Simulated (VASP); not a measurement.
Wanted: the native input for a VASP 6.6.1 run.

- Task: relaxation of cell and atoms
- Functional: PBE
- Potentials or basis: VASP PAW PBE potentials, release 64 (Zr_sv, Ta_pv)
- Cutoff: 600 eV
- k mesh: 16 × 16 × 16
- Occupations: gaussian, width 0.1 eV
- Spin: no spin polarisation
- Dipole correction: no
- Further INCAR settings: ALGO = Fast; EDIFF = 1e-06; IBRION = 2; EDIFFG = -0.01; NSW = 100; ISIF = 3

The structure of ZrTa lies in POSCAR:

```
ZrTa
1.0
    3.4407275342      0.0000000000      0.0000000000
    0.0000000000      3.4407275342      0.0000000000
    0.0000000000      0.0000000000      3.4407275342
Zr Ta
1 1
Direct
    0.0000000000      0.0000000000      0.0000000000
    0.5000000000      0.5000000000      0.5000000000
```

These files were run (other wordings do the same):

INCAR

```
SYSTEM = ZrTa
PREC = Accurate
ENCUT = 600
EDIFF = 1E-6
ISMEAR = 0
SIGMA = 0.1
LREAL = .FALSE.
LASPH = .TRUE.
NELM = 100
ALGO = Fast
ISIF = 3
LWAVE = .FALSE.
LCHARG = .FALSE.
GGA = PE
IBRION = 2
NSW = 100
EDIFFG = -0.01
```

KPOINTS

```
regular mesh
0
G
  16 16 16
  0 0 0
```

Potentials or basis: VASP PAW PBE potentials, release 64 (Zr_sv, Ta_pv).

The run is started by

```bash
$ cat potpaw_PBE.64/Zr_sv/POTCAR potpaw_PBE.64/Ta_pv/POTCAR > POTCAR
$ mpirun -np 1 vasp_std > vasp.out
```

It gave:

```
Pressure after relaxing : 0.0 GPa
Band gap on the k mesh  : zero (an odd number of electrons rules out a gap without spin polarisation)
```

Caveat: the relaxation stopped at its first step, so nothing moved; spin-orbit coupling is left out, which moves the levels of the heavy elements.

It took 60 s on 1 thread of Intel(R) Xeon(R) 6975P-C (Granite Rapids) (shared host), peak memory 0.26 GiB.
